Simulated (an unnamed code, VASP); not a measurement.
## Two plane-wave programs on HgTe

```xyz
6
Lattice="4.6750 0.0000 0.0000 -2.3375 4.0487 0.0000 0.0000 0.0000 10.3861" Properties=species:S:1:pos:R:3 pbc="T T T"
Hg    0.7222    1.2509    0.0000
Hg   -1.6153    2.7978    6.9240
Hg    3.2306    0.0000    3.4620
Te    1.1428    1.9794    5.1930
Te   -1.1947    2.0693    1.7310
Te    2.3894    0.0000    8.6551
```

Alike in both runs: task single point; functional r2SCAN; k mesh 6 × 6 × 4; occupations gaussian, width 0.02 eV; no spin polarisation.

```csv
,VASP,unnamed code
version,VASP 6.6.1,unnamed code
potentials or method,"VASP PAW PBE potentials, release 64 (Hg, Te), cutoff 520 eV","scalar-relativistic, plane waves, PAW"
valence electrons in the cell,54,108
```

The unnamed code gave:

```
gap on the k mesh at the Fermi level (eV) : 0.96
least direct gap on the mesh (eV)         : 1.13
pressure (GPa)                            : 0.0
rms of the force components (eV/Å)        : 0.001
```

Estimate VASP's values.

gap on the k mesh at the Fermi level (eV): 0.94; least direct gap on the mesh (eV): 1.11; pressure (GPa): 0.1; rms of the force components (eV/Å): 0.015.

VASP's potentials were made for PBE, not for r2SCAN. Atom by atom the forces differ by 0.015 eV/Å (rms over components). VASP's potentials hold 54 valence electrons a cell and the unnamed code's 108, so a difference there can come from the potentials and not from the codes.

Neither program's run includes spin-orbit coupling.

How long it took:

|  | VASP | unnamed code |
| --- | --- | --- |
| wall time | not given | 14 s |
| run on | 1 core | 1 thread |
| processor | Intel Xeon Platinum 8488C (Sapphire Rapids) | AMD EPYC 9R45 (Zen 5) |
| launch command | `mpirun -np 1 vasp_std > vasp.out` | `dft run input.yaml --threads 1 --pin off --max-ram 2560MiB --backend cpu --events-out ev --progress --plain --runs-dir out` |

Each time is that of a single run on a shared host, so it is rough. A time includes anything else that the run computed. The unnamed code was a development build. These times show the scale of the cost.
